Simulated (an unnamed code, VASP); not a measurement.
**Two plane-wave programs on Pb**

```
CELL_PARAMETERS angstrom
0.00000 2.43755 2.43755
2.43755 0.00000 2.43755
2.43755 2.43755 0.00000
ATOMIC_POSITIONS crystal
Pb 0.00000 0.00000 0.00000
```

Alike in both runs: task single point; functional LDA; k mesh 11 × 11 × 11; occupations fermi-dirac, width 0.1 eV; non-collinear spin, spin-orbit coupling.

```csv
,VASP,unnamed code
version,VASP 6.6.1,unnamed code
potentials or method,"VASP PAW LDA potentials, release 64 (Pb_d), cutoff 500 eV","plane waves (420 eV) with PAW, fully relativistic with spin-orbit coupling"
valence electrons in the cell,14,14
```

|  | VASP | unnamed code | unnamed code less VASP |
| --- | --- | --- | --- |
| net moment per atom (μB) | 0.00 | 0.00 | 0.000 |

LDA's correlation is that of Perdew and Zunger in VASP and of Perdew and Wang (1992) in the unnamed code.
